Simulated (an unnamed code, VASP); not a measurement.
# SnTe: VASP beside the unnamed code

```
Sn Te
1.0
     0.00000    3.00941    3.33686
     3.00941    0.00000    3.33686
     3.00941    3.00941    0.00000
Sn Te
1 1
Cartesian
  -0.1641 0.0000 0.0000
  3.1620 3.0094 3.3369
```

Change from the starting cell: mode 4 frozen in at -0.170 Å, strain +e along z and -e/2 along x and y +0.0700.

Alike in both runs: task single point; functional LDA; k mesh 10 × 10 × 10; occupations gaussian, width 0.03 eV; no spin polarisation.

```csv
,VASP,unnamed code
version,VASP 6.6.1,unnamed code
potentials or method,"VASP PAW LDA potentials, release 64 (Sn_d, Te)","scalar-relativistic, plane waves, PAW"
plane-wave cutoff (eV),520,420
valence electrons in the cell,20,30
```

The unnamed code gave:

| Quantity | Value |
| --- | --- |
| gap on the k mesh at the Fermi level (eV) | 0.13 |
| least direct gap on the mesh (eV) | 0.50 |
| pressure (GPa) | 3.7 |
| traceless stress, the component that is largest in VASP (GPa) | -9.74 |
| rms of the force components (eV/Å) | 0.673 |

**Question.** What did VASP give for the same quantities?

**Answer.** gap on the k mesh at the Fermi level (eV): 0.11; least direct gap on the mesh (eV): 0.49; pressure (GPa): 3.8; traceless stress, the component that is largest in VASP (GPa): -9.83; rms of the force components (eV/Å): 0.691.

LDA's correlation is that of Perdew and Zunger in VASP and of Perdew and Wang (1992) in the unnamed code. Atom by atom the forces differ by 0.018 eV/Å (rms over components). VASP's potentials hold 20 valence electrons a cell and the unnamed code's 30, so a difference there can come from the potentials and not from the codes.

Neither program's run includes spin-orbit coupling.

Cost of the runs:

- unnamed code: 30 s of wall time on 1 thread of an Arm Neoverse N1, started by `dft run input.yaml --threads 1 --pin off --max-ram 2048MiB --backend cpu --events-out ev --progress --plain --runs-dir out`.

Each time is that of a single run on a shared host, so it is rough. A time includes anything else that the run computed. The unnamed code was a development build.
